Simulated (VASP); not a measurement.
# LiIrClF5 (a cell with a defect) in VASP: further runs

The runs below take LiIrClF5 (a cell with a defect) through single point, molecular dynamics, with LDA.

All numbers are computed with VASP 6.6.1; they aren't measurements. Logs are shortened: lines on timing, memory, paths and dates and some standing lists are left out, and cuts for length are marked.

## Step 1: The cell of the first run

The cell holds a defect, 8 atoms: a = 5.393 Å, b = 5.468 Å, c = 5.762 Å, α = 61.34°, β = 88.91°, γ = 59.21°.

## Step 2: Single point, LDA

INCAR

```
PREC = Accurate ; ENCUT = 520
EDIFF = 1E-6 ; ISMEAR = 1
SIGMA = 0.15 ; LREAL = F
LASPH = T ; NELM = 100
ALGO = Normal ; ISIF = 2
LWAVE = F ; LCHARG = F
NBANDS = 37
```

KPOINTS

```
regular mesh
0
Gamma
  3 4 3
```

POSCAR

```
LiIrClF5
1.0
    2.6452650000      4.6999110000      0.0230110000
   -2.7200820000      4.7431060000      0.0217680000
   -2.6940280000      1.6186300000      4.8296860000
Li Ir F Cl
1 1 5 1
Direct
    0.4250134703      0.0579519924      0.3977141611
    0.0085896084      0.9770090316      0.0222028538
    0.2362093039      0.1138976226      0.7682081742
    0.6754393946      0.4463900042      0.7876320420
    0.7786751333      0.8241194643      0.2400444820
    0.3703625803      0.5284549592      0.2923088953
    0.0858512150      0.1891435512      0.1879045969
    0.9010989704      0.8581266829      0.7505169301
```

Potentials or basis: VASP PAW LDA potentials, release 64 (Li_sv, Ir, F, Cl).

The run is started by

```sh
$ cat potpaw_LDA.64/Li_sv/POTCAR potpaw_LDA.64/Ir/POTCAR potpaw_LDA.64/F/POTCAR potpaw_LDA.64/Cl/POTCAR > POTCAR
$ mpirun -np 1 vasp_std > vasp.out
```

OUTCAR:

```text
PREC = Accurate
   ENCUT = 520
   EDIFF = 1E-6
   ISMEAR = 1
   LREAL = F
   LASPH = T
   NELM = 100
   ISIF = 2

 ion  position               nearest neighbor table
   1  0.425  0.058  0.398-   7 1.80   5 2.16   6 2.19
   2  0.009  0.977  0.022-   4 1.92   6 1.95   5 1.95   7 2.00   3 2.01   8 2.15
   3  0.236  0.114  0.768-   2 2.01
   4  0.675  0.446  0.788-   2 1.92
   5  0.779  0.824  0.240-   2 1.95   1 2.16
   6  0.370  0.528  0.292-   2 1.95   1 2.19
   7  0.086  0.189  0.188-   1 1.80   2 2.00
   8  0.901  0.858  0.751-   2 2.15

  LATTYP: Found a triclinic cell.
 ALAT       =     5.4677577177
 B/A-ratio  =     0.9813018963
 C/A-ratio  =     1.0486986973
 COS(alpha) =     0.0091245590
 COS(beta)  =     0.4716061128
 COS(gamma) =     0.5044431636

  Lattice vectors:

 A1 = (   2.7200820000,  -4.7431060000,  -0.0217680000)
 A2 = (   5.3653470000,  -0.0431950000,   0.0012430000)
 A3 = (   0.0260540000,  -3.1244760000,   4.8079180000)

Analysis of symmetry for initial positions (statically):
=====================================================================
 Subroutine PRICEL returns:
 Original cell was already a primitive cell.

 Routine SETGRP: Setting up the symmetry group for a
 triclinic supercell.

 Subroutine GETGRP returns: Found  1 space group operations
 (whereof  1 operations were pure point group operations)
 out of a pool of  2 trial point group operations.

The static configuration has the point symmetry C_1 .

Analysis of symmetry for dynamics (positions and initial velocities):
=====================================================================
 Subroutine PRICEL returns:
 Original cell was already a primitive cell.

 Routine SETGRP: Setting up the symmetry group for a
 triclinic supercell.

 Subroutine GETGRP returns: Found  1 space group operations
 (whereof  1 operations were pure point group operations)
 out of a pool of  2 trial point group operations.

The dynamic configuration has the point symmetry C_1 .

 Subroutine INISYM returns: Found  1 space group operations
 (whereof  1 operations are pure point group operations),
 and found     1 'primitive' translations

----------------------------------------------------------------------------------------

[... 99 lines left out ...]
   LREAL  =      F    real-space projection
   EDIFFG = 0.1E-04   stopping-criterion for IOM
   NSW    =      0    number of steps for IOM
   IBRION =     -1    ionic relax: 0-MD 1-quasi-New 2-CG
   NFREE  =      0    steps in history (QN), initial steepest desc. (CG)
   ISIF   =      2    stress and relaxation
   ISYM   =      2    0-nonsym 1-usesym 2-fastsym
   POTIM  = 0.5000    time-step for ionic-motion
   TEBEG  =    0.0;   TEEND  =   0.0 temperature during run
   PSTRESS=    0.0 pullay stress
   NELECT =      54.0000    total number of electrons
   NUPDOWN=      -1.0000    fix difference up-down
   EMIN   =  10.00;   EMAX   =-10.00  energy-range for DOS
   EFERMI =   0.00;   METHOD = LEGACY
   ISMEAR =     1;   SIGMA  =   0.15  broadening in eV -4-tet -1-fermi 0-gaus
   EFERMI_NEDOS =   21; number of points for ismear=-14 and -15
   IALGO  =     38    algorithm
   IMIX   =      4    mixing-type and parameters
     AMIX     =   0.40;   BMIX     =  1.00
     AMIX_MAG =   1.60;   BMIX_MAG =  1.00
  volume/ion in A,a.u.               =      15.27       103.05
  Fermi-wavevector in a.u.,A,eV,Ry     =   1.247071  2.356623 21.159608  1.555187
  Thomas-Fermi vector in A             =   2.381220
   LORBIT       =      0    0 simple, 1 ext, 2 COOP (PROOUT), +10 PAW based schemes
   GGA     = CA    functional components
   LHFCALC =     F    Hartree Fock is set to
   AEXX    =    0.0000 exact exchange contribution
   IVDW    =     0    specifies the selected vdW correction
   LEPSILON=     F    determine dielectric tensor
   LRPA    =     F    only Hartree local field effects (RPA)
 non-spin polarized calculation
 Methfessel and Paxton  Order N= 1 SIGMA  =   0.15
  energy-cutoff  :      520.00
  volume of cell :      122.16
 maximum number of plane-waves:      3300
   NGX = 21   NGY = 21   NGZ = 21

 number of electron      53.9999993 magnetization

 Free energy of the ion-electron system (eV)
  ---------------------------------------------------
  ext. energy  EPLUGINS =         0.00000000
  ---------------------------------------------------
  free energy    TOTEN  =       -38.34879389 eV

  energy without entropy =      -38.32555685  energy(sigma->0) =      -38.34104821

 E-fermi :  -0.7870     XC(G=0):  -9.3807

 val. band max:       -0.7908425336   @ k =   0.3333   0.0000  -0.0000
 cond. band min:      -0.7792834859   @ k =   0.0000   0.0000   0.0000
 fundamental gap:      0.0115590477
 Fermi energy:        -0.7869681110

 k-point     1 :       0.0000    0.0000    0.0000
  band No.  band energies     occupation
      1     -43.4653      2.00000
      2     -23.0366      2.00000
      3     -22.6475      2.00000
      4     -22.5850      2.00000
      5     -22.3953      2.00000
      6     -21.8960      2.00000
[... 749 lines left out ...]
     36      10.3280      0.00000
     37      10.6921      0.00000

------------------------ aborting loop because EDIFF is reached ----------------------------------------

  FORCE on cell =-STRESS in cart. coord.  units (eV):
  Direction    XX          YY          ZZ          XY          YZ          ZX
  --------------------------------------------------------------------------------------
  -------------------------------------------------------------------------------------
  Total       -5.4868233     -5.2927933     -4.8235483     -0.2476763      3.4891120     -0.1598684
  in kB      -71.9593720    -69.4146791    -63.2605578     -3.2482599     45.7595033     -2.0966642
  external PRESSURE =     -68.2115363 kB  Pullay stress =       0.0000000 kB

 VOLUME and BASIS-vectors are now :
 -----------------------------------------------------------------------------
  energy-cutoff  :      520.00
  volume of cell :      122.16
      direct lattice vectors                 reciprocal lattice vectors
     2.645265000  4.699911000  0.023011000     0.187227237  0.107056659  0.068557314
    -2.720082000  4.743106000  0.021768000    -0.185503081  0.105086306 -0.138693560
    -2.694028000  1.618630000  4.829686000    -0.000055957 -0.000983708  0.207351267

 POSITION                                       TOTAL-FORCE (eV/Angst)
 -----------------------------------------------------------------------------------
     -0.10481      2.91615      1.93188        -0.017936      0.139837      0.166928
     -2.69464      4.71037      0.12870         0.070959      2.188038     -1.135510
     -1.75455      2.89384      3.71812        -0.672063     -0.865751      1.266793
     -1.54940      6.56666      3.82927         0.360805     -0.465012      0.235375
     -0.82856      7.95713      1.19520        -0.472924      1.051839      0.052902
     -1.24522      4.72033      1.43179        -0.521694     -0.458801     -0.799889
     -0.79361      1.60477      0.91361         0.607032     -0.879988      0.371563
     -1.97244      9.52008      3.66418         0.645821     -0.710163     -0.158161
 -----------------------------------------------------------------------------------
    total drift:                                0.000181      0.000848      0.000464

  FREE ENERGIE OF THE ION-ELECTRON SYSTEM (eV)
  ---------------------------------------------------
  free  energy   TOTEN  =       -38.3487938871 eV

  energy  without entropy=      -38.3255568478  energy(sigma->0) =      -38.34104821
```

OSZICAR:

```text
N       E                     dE             d eps       ncg     rms          rms(c)
DAV:   1     0.479856667537E+03    0.47986E+03   -0.27514E+04  1406   0.141E+03
DAV:   2    -0.578284923450E+00   -0.48043E+03   -0.46109E+03  1487   0.360E+02
DAV:   3    -0.441735248122E+02   -0.43595E+02   -0.43042E+02  1712   0.117E+02
[... 11 lines left out ...]
DAV:  15    -0.383488193917E+02    0.13927E-04   -0.65117E-04  1759   0.741E-02    0.758E-02
DAV:  16    -0.383488014684E+02    0.17923E-04   -0.25137E-04  1709   0.343E-02    0.276E-02
DAV:  17    -0.383487954270E+02    0.60414E-05   -0.49524E-05  1287   0.171E-02    0.175E-02
DAV:  18    -0.383487942531E+02    0.11740E-05   -0.15416E-05   973   0.993E-03    0.849E-03
DAV:  19    -0.383487938871E+02    0.36598E-06   -0.30509E-06   953   0.547E-03
   1 F= -.38348794E+02 E0= -.38341048E+02  d E =-.232370E-01
```

It took 80 s on 1 thread of Intel Xeon 6975P-C (Granite Rapids), shared host; peak memory 0.27 GiB.

Results:

| Item | Value |
| --- | --- |
| Free energy | -38.3488 eV |
| Largest force | 2.466 eV/Å |
| Band gap on the k mesh | zero (band 27 reaches -0.72 eV, above the bottom of band 28 at -0.79 eV) |

Forces in eV/Å, atoms in the order of the input:
```
Li  -0.018  0.140  0.167
Ir   0.071  2.188 -1.136
F   -0.672 -0.866  1.267
F    0.361 -0.465  0.235
F   -0.473  1.052  0.053
F   -0.522 -0.459 -0.800
F    0.607 -0.880  0.372
Cl   0.646 -0.710 -0.158
```

Caveat: the k points lie up to 0.47 Å⁻¹ apart; the cutoff is under 1.25 times the usual one of these potentials, so pressure, stress and relaxed cells hold a basis-set (Pulay) error; spin-orbit coupling is left out, which moves the levels of the heavy elements.

## Step 3: Single point, LDA

INCAR

```
SYSTEM = LiIrClF5
PREC = Accurate
ENCUT = 520
EDIFF = 1E-6
ISMEAR = 1
SIGMA = 0.15
LREAL = .False.
LASPH = .True.
NELM = 100
ALGO = Normal
ISIF = 2
LWAVE = .False.
LCHARG = .False.
GGA = CA
NBANDS = 37
```

KPOINTS

```
Automatic mesh
0
Gamma
  3 4 3
  0 0 0
```

POSCAR

```
LiIrClF5
1.0
    2.6452650000      4.6999110000      0.0230110000
   -2.7200820000      4.7431060000      0.0217680000
   -2.6940280000      1.6186300000      4.8296860000
Li Ir F Cl
1 1 5 1
Direct
    0.3732936104      0.1163151863      0.2823918971
    0.0023496671      0.9920463173      0.0155600318
    0.2465114896      0.0693822213      0.8256721476
    0.6786735696      0.4303113223      0.7780570053
    0.7758301582      0.8687420623      0.2471476603
    0.3675695501      0.5737252753      0.2962178090
    0.0615244965      0.1648833828      0.1904999783
    0.9272648366      0.8511113034      0.7685954569
```

Potentials or basis: VASP PAW LDA potentials, release 64 (Li_sv, Ir, F, Cl).

The run is started by

```sh
$ cat potpaw_LDA.64/Li_sv/POTCAR potpaw_LDA.64/Ir/POTCAR potpaw_LDA.64/F/POTCAR potpaw_LDA.64/Cl/POTCAR > POTCAR
$ mpirun -np 1 vasp_std > vasp.out
```

It took 86 s on 1 thread of Intel Xeon 6975P-C (Granite Rapids), shared host; peak memory 0.26 GiB.

Results (log left out):

```
Free energy   : -37.5068 eV
Largest force : 4.761 eV/Å
```

Forces in eV/Å, atoms in the order of the input:
```
Li   0.863  1.537  0.608
Ir   0.475 -2.329  2.662
F    1.709  3.150 -2.075
F   -1.865 -0.051 -1.473
F   -1.046 -0.392  0.344
F    0.336 -0.867 -0.151
F   -2.598  2.587  2.305
Cl   2.126 -3.635 -2.220
```

Levels at points of the mesh, in eV from the Fermi level:
```
           k point  band 25  band 26  band 27  band 28  band 29  band 30
(0.00, 0.00, 0.00)    -2.17    -0.32    -0.12     0.04     3.77     4.16
(0.00, 0.50, 0.00)    -2.19    -0.27    -0.04     0.08     3.59     4.08
```

Caveat: the k points lie up to 0.47 Å⁻¹ apart; the cutoff is under 1.25 times the usual one of these potentials, so pressure, stress and relaxed cells hold a basis-set (Pulay) error; spin-orbit coupling is left out, which moves the levels of the heavy elements.

## Step 4: Single point, LDA

INCAR

```
ALGO = Normal ; EDIFF = 1E-6
ENCUT = 520 ; ISIF = 2
ISMEAR = 1 ; LASPH = True
LCHARG = True ; LELF = True
LREAL = False ; LVHAR = True
LWAVE = False ; NBANDS = 37
NELM = 100 ; PREC = Accurate
SIGMA = 0.15
```

KPOINTS

```
k-points
0
Gamma
  3 4 3
```

POSCAR

```
LiIrClF5
1.0
    2.6452650000      4.6999110000      0.0230110000
   -2.7200820000      4.7431060000      0.0217680000
   -2.6940280000      1.6186300000      4.8296860000
Li Ir F Cl
1 1 5 1
Direct
    0.4318197077      0.1515744268      0.2405653131
    0.0034662982      0.9923288832      0.0219683478
    0.3083659919      0.0756975360      0.8463261186
    0.6414448801      0.4672425236      0.7321106955
    0.7649305795      0.9013608796      0.2713752734
    0.3574642618      0.5963385444      0.2948128082
    0.0375323834      0.1877073840      0.2565268897
    0.9438650471      0.8169274583      0.7472682167
```

The run is started by

```sh
$ cat potpaw_LDA.64/Li_sv/POTCAR potpaw_LDA.64/Ir/POTCAR potpaw_LDA.64/F/POTCAR potpaw_LDA.64/Cl/POTCAR > POTCAR
$ mpirun -np 1 vasp_std > vasp.out
```

It took 76 s on 1 thread of Intel Xeon 6975P-C (Granite Rapids), shared host; peak memory 0.26 GiB.

It converged, with:

* Free energy: -37.2711 eV
* Largest force: 4.280 eV/Å
* Band gap on the k mesh: 0.04 eV

Forces on the atoms (eV/Å):
```
Li  -2.611 -1.101 -0.103
Ir  -1.768  2.955 -2.541
F   -1.578 -1.936  0.715
F    1.640 -0.110  1.916
F    2.688  0.660 -0.741
F    0.863 -0.781  0.583
F    1.498 -1.013 -1.425
Cl  -0.732  1.324  1.596
```

Levels at points of the mesh, in eV from the valence-band top:
| k point | band 24 | band 25 | band 26 | band 27 | band 28 | band 29 | band 30 | band 31 |
| --- | --- | --- | --- | --- | --- | --- | --- | --- |
| (0.00, 0.00, 0.00) | -1.70 | -1.04 | -0.25 | -0.09 | 0.09 | 2.29 | 2.97 | 5.27 |
| (0.00, 0.50, 0.00) | -1.68 | -1.42 | -0.27 | -0.08 | 0.09 | 2.23 | 2.86 | 7.59 |

Caveat: the k points lie up to 0.47 Å⁻¹ apart; the cutoff is under 1.25 times the usual one of these potentials, so pressure, stress and relaxed cells hold a basis-set (Pulay) error; spin-orbit coupling is left out, which moves the levels of the heavy elements.

[end of part 1 of 2]
